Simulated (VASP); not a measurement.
A run of VASP 6.6.1 is set up as follows.

The input INCAR:

```
PREC     = Accurate       # precision mode
ENCUT    = 600            # plane-wave cutoff, eV
EDIFF    = 1E-8           # SCF threshold, eV
ISMEAR   = -1             # smearing method
SIGMA    = 0.15           # smearing width, eV
LREAL    = False          # projectors in reciprocal space
LASPH    = True           # aspherical terms in the spheres
NELM     = 100            # most SCF steps
ALGO     = Normal         # electronic algorithm
ISIF     = 3              # what is computed and relaxed
LWAVE    = False          # write WAVECAR
LCHARG   = False          # write CHGCAR
GGA      = CA             # functional
NBANDS   = 14             # bands
IBRION   = 6              # ionic algorithm
NFREE    = 2            
POTIM    = 0.015          # step
NSW      = 1              # ionic steps
```

KPOINTS

```
regular mesh
0
Gamma
  16 16 16
```

Contents of POSCAR:

```
HfN
1.0
    0.0000000000      2.2558601200      2.2558601200
    2.2558601200      0.0000000000      2.2558601200
    2.2558601200      2.2558601200      0.0000000000
Hf N
1 1
Direct
    0.0000000000      0.0000000000      0.0000000000
    0.5000000000      0.5000000000      0.5000000000
```

Potentials or basis: VASP PAW LDA potentials, release 64 (Hf_pv, N).

Run with:

```console
$ cat potpaw_LDA.64/Hf_pv/POTCAR potpaw_LDA.64/N/POTCAR > POTCAR
$ mpirun -np 1 vasp_std > vasp.out
```

(1) Estimate the elastic constants C11, C12, C44.

(2) What does it give for the Voigt bulk modulus?

(3) Predict the highest phonon frequency at Γ.

Answers

(1) 593, 103, 128 GPa.

(2) 266 GPa.

(3) 488 cm⁻¹.

Pressure term: the cell is under a tension of 9.4 GPa (a pressure of −9.4 GPa), the mean of the first three numbers on the first "in kB" line of OUTCAR. By the convention of its IBRION = 6 tables, VASP leaves the pressure out of the nine constants of the upper-left block (C11, C12, …, C33). The slopes of stress against strain, which give the moduli and decide stability, include it. So 9.4 GPa was taken from those nine, and the others, such as C44, are unchanged. That makes C11 593 GPa in place of 602, and the Voigt bulk modulus 266 GPa in place of 276.

Caveat: the cell is under stress, which shifts elastic constants.

The LDA elastic-constant run behind this (2 atoms in its input) took 79 min of wall time on one MPI rank of Intel Xeon 8259CL. The host was shared with other jobs, which can slow a run.
